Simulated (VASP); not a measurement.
Write the native input for VASP 6.6.1 that does the following.

| Item | Value |
| --- | --- |
| Task | single point |
| Functional | PBE |
| Potentials or basis | VASP PAW PBE potentials, release 64 (Cs_sv, F, Yb) |
| Cutoff | 800 eV |
| k mesh | 4 × 4 × 4 |
| Occupations | gaussian, width 0.0138 eV |
| Spin | collinear spin, ferromagnetic start |
| Starting moments | [0.02, 0.31, 0.31, 0.31, 0.31, 0.31, 0.31, 1.35] μB |
| Dipole correction | no |
| Second try | not_converged |
| Further INCAR settings | ALGO = All; EDIFF = 1e-06; NBANDS = 52 |

The structure of CsYbF6 lies in POSCAR:

```
CsYbF6
1.0
    5.4012093600      0.0000000000      0.0000000000
   -0.5176862400      5.3763424500      0.0000000000
   -0.5176862400     -0.5699234100      5.3460507800
Cs F Yb
1 6 1
Direct
    0.5000000000      0.5000000000      0.5000000000
    0.6789000000      0.8036000000      0.0813000000
    0.0813000000      0.6789000000      0.8036000000
    0.8036000000      0.0813000000      0.6789000000
    0.3211000000      0.1964000000      0.9187000000
    0.9187000000      0.3211000000      0.1964000000
    0.1964000000      0.9187000000      0.3211000000
    0.0000000000      0.0000000000      0.0000000000
```

These files were run (other wordings do the same):

INCAR

```
PREC = Accurate
ENCUT = 800
EDIFF = 1E-6
ISMEAR = 0
SIGMA = 0.0138
LREAL = False
LASPH = True
NELM = 300
ALGO = All
ISIF = 2
LWAVE = False
LCHARG = False
ISPIN = 2
MAGMOM = 0.02 0.31 0.31 0.31 0.31 0.31 0.31 1.35
LORBIT = 11
LMAXMIX = 6
GGA = PE
NBANDS = 52
GGA_COMPAT = False
ISEARCH = 1
KPAR = 4
```

KPOINTS

```
Automatic mesh
0
Gamma
  4 4 4
```

Potentials or basis: VASP PAW PBE potentials, release 64 (Cs_sv, F, Yb).

The run is started by

```sh
$ cat potpaw_PBE.64/Cs_sv/POTCAR potpaw_PBE.64/F/POTCAR potpaw_PBE.64/Yb/POTCAR > POTCAR
$ mpirun -np 4 vasp_std > vasp.out
```

It gave:

```json
{
  "Pressure": "1.7 GPa",
  "Largest force": "0.293 eV/Å",
  "Band gap on the k mesh": "0.22 eV (least direct gap 0.26 eV)",
  "Net moment": "3.00 μB per cell",
  "Site moments": "Cs +0.02; F +0.27; Yb +1.17 μB",
  "Valence electrons inside the program's atomic spheres": "Cs 6.56; F 6.02; Yb 22.19"
}
```

Caveat: spin-orbit coupling is left out, which moves the levels of the heavy elements.

Run time: 11 min on 4 MPI ranks on Intel(R) Xeon(R) 6975P-C (Granite Rapids), on a shared host, peak memory 0.98 GiB a rank.
